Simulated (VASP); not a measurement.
Wanted: the native input for a VASP 6.6.1 run.

| Quantity | Value |
| --- | --- |
| Task | single point |
| Functional | r2SCAN |
| Potentials or basis | VASP PAW PBE potentials, release 64 (Na_pv) |
| Cutoff | 520 eV |
| k mesh | 18 × 18 × 18 |
| Occupations | gaussian, width 0.15 eV |
| Spin | no spin polarisation |
| Dipole correction | no |
| Further INCAR settings | ALGO = Normal; EDIFF = 1e-07; NBANDS = 10 |

Crystal: Na.

```
Na
1.0
    -2.23538    2.23538    1.90007
     2.23538   -2.23538    1.90007
     2.23538    2.23538   -1.90007
Na
1
Direct
  0.00000 0.00000 0.00000
```

This cell differs from its parent crystal: ratio of the length along z to the lengths across it x 0.85, volume and fractional coordinates fixed.

These files were run (other wordings do the same):

POSCAR

```
Na
1.0
   -2.2353752790      2.2353752790      1.9000689872
    2.2353752790     -2.2353752790      1.9000689872
    2.2353752790      2.2353752790     -1.9000689872
Na
1
Direct
    0.0000000000      0.0000000000      0.0000000000
```

INCAR.step1

```
SYSTEM = Na
ALGO = Normal
EDIFF = 1E-4
ENCUT = 520
GGA = PE
ISMEAR = 0
LASPH = .TRUE.
LCHARG = .FALSE.
LREAL = .FALSE.
LWAVE = .TRUE.
NBANDS = 10
NELM = 80
PREC = Accurate
SIGMA = 0.15
```

INCAR.step2

```
SYSTEM = Na
ALGO = Normal
EDIFF = 1E-7
ENCUT = 520
ISIF = 2
ISMEAR = 0
ISTART = 1
LASPH = .TRUE.
LCHARG = .FALSE.
LMIXTAU = .TRUE.
LREAL = .FALSE.
LWAVE = .FALSE.
METAGGA = R2SCAN
NBANDS = 10
NELM = 80
PREC = Accurate
SIGMA = 0.15
```

KPOINTS

```
k-points
0
G
  18 18 18
  0 0 0
```

Potentials or basis: VASP PAW PBE potentials, release 64 (Na_pv).

Run with:

```console
$ cat potpaw_PBE.64/Na_pv/POTCAR > POTCAR
$ cp INCAR.step1 INCAR
$ mpirun -np 1 vasp_std > vasp.out
$ cp INCAR.step2 INCAR
$ mpirun -np 1 vasp_std > vasp.out
```

It gave:

* Pressure: -0.1 GPa
* Band gap on the k mesh: zero (an odd number of electrons rules out a gap without spin polarisation)

Caveat: the PAW data sets were made with another functional, which shifts forces and pressure a little.

Wall time 5.3 min on 1 thread of Intel(R) Xeon(R) 6975P-C (Granite Rapids) (shared host), peak memory 0.27 GiB.
